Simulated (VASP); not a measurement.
CsI:

```
CELL_PARAMETERS angstrom
4.66602 0.00000 0.00000
0.00000 4.66602 0.00000
0.00000 0.00000 4.66602
ATOMIC_POSITIONS crystal
Cs 0.00000 0.00000 0.00000
I 0.50000 0.50000 0.50000
```

| Quantity | Value |
| --- | --- |
| Program | VASP 6.6.1 |
| Task | relaxation of cell and atoms |
| Functional | LDA |
| Potentials or basis | VASP PAW LDA potentials, release 64 (Cs_sv, I) |
| Cutoff | 500 eV |
| k mesh | 6 × 6 × 6 |
| Occupations | gaussian, width 0.02 eV |
| Spin | no spin polarisation |

At the start: pressure -1.9 GPa; volume 50.79 Å³/atom.

Problem. How do energy, volume and symmetry change on relaxing?

Solution. Over 18 steps the energy falls by 55.0 meV/atom and the volume is 42.85 Å³/atom (-15.6 %); space group Pm-3m (No. 221, to 0.1 Å) before and after.

Step by step:
```csv
step,energy change (eV),largest force (eV/Å),pressure (GPa),volume (Å³)
1,0.0000,0.0000,-1.86,101.59
2,-0.0808,0.0000,-1.14,93.18
3,-0.1094,0.0000,-0.19,86.72
4,-0.1100,0.0000,0.03,85.55
5,-0.1100,0.0000,-0.03,85.85
6,-0.1100,0.0000,-0.03,85.85
7,-0.1100,0.0000,-0.03,85.84
8,-0.1100,0.0000,-0.03,85.84
9,-0.1100,0.0000,-0.03,85.84
10,-0.1100,0.0000,-0.03,85.84
11,-0.1100,0.0000,-0.03,85.84
12,-0.1100,0.0000,-0.03,85.84
13,-0.1100,0.0000,-0.03,85.84
14,-0.1100,0.0000,-0.03,85.84
15,-0.1100,0.0000,-0.03,85.83
16,-0.1100,0.0000,-0.03,85.81
17,-0.1100,0.0000,-0.02,85.77
18,-0.1100,0.0000,0.00,85.70
```

Final structure:
```
Cs I
1.0
     4.40878    0.00000    0.00000
     0.00000    4.40878    0.00000
     0.00000    0.00000    4.40878
Cs I
1 1
Cartesian
  0.0000 0.0000 0.0000
  2.2044 2.2044 2.2044
```

Caveat: the volume moved by over 15 % at a fixed basis, so the end points are rough.

The LDA cell relaxation behind this (2 atoms in its input) needed 2.6 min on one MPI rank of AMD EPYC 7R43 (Zen 3). Command: `mpirun -np 1 vasp_std > vasp.out`. The host was shared with other jobs.
